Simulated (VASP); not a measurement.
Write the native input for VASP 6.6.1 that does the following.

```
Task                   : single point
Functional             : PBE
Potentials or basis    : VASP PAW PBE potentials, release 64 (Ga_d, As)
Cutoff                 : 520 eV
k mesh                 : 8 × 8 × 8
Occupations            : fermi-dirac, width 0.02 eV
Spin                   : no spin polarisation
Dipole correction      : no
Further INCAR settings : ALGO = Normal; EDIFF = 1e-06; NBANDS = 16
```

The structure of GaAs lies in POSCAR:

```
GaAs
1.0
   -0.0424962764      2.8330850953      2.8330850953
    2.8330850953     -0.0424962764      2.8330850953
    2.7905888188      2.7905888188      0.0000000000
Ga As
1 1
Direct
   -0.0019506733     -0.0019506733      0.0019506733
    0.2519506733      0.2519506733      0.2480493267
```

This cell differs from its parent crystal: shear xy strain -3.0%.

These files were run (other wordings do the same):

INCAR

```
SYSTEM = GaAs
  PREC = Accurate
  ENCUT = 520
  EDIFF = 1E-6
  ISMEAR = -1
  SIGMA = 0.02
  LREAL = .False.
  LASPH = .True.
  NELM = 60
  ALGO = Normal
  ISIF = 2
  LWAVE = .False.
  LCHARG = .False.
  GGA = PE
  NBANDS = 16
```

KPOINTS

```
regular mesh
0
Gamma
  8 8 8
  0 0 0
```

Potentials or basis: VASP PAW PBE potentials, release 64 (Ga_d, As).

Launch:

```sh
$ cat potpaw_PBE.64/Ga_d/POTCAR potpaw_PBE.64/As/POTCAR > POTCAR
$ mpirun -np 1 vasp_std > vasp.out
```

Results of the run:

```json
{
  "Pressure": "3.0 GPa",
  "Largest force": "0.023 eV/Å",
  "Band gap on the k mesh": "0.34 eV, direct"
}
```

Caveat: the cell differs from its parent crystal (shear xy strain -3.0%).

It took 34 s on 1 thread of Intel(R) Xeon(R) 6975P-C (Granite Rapids) (shared host), peak memory 0.21 GiB.
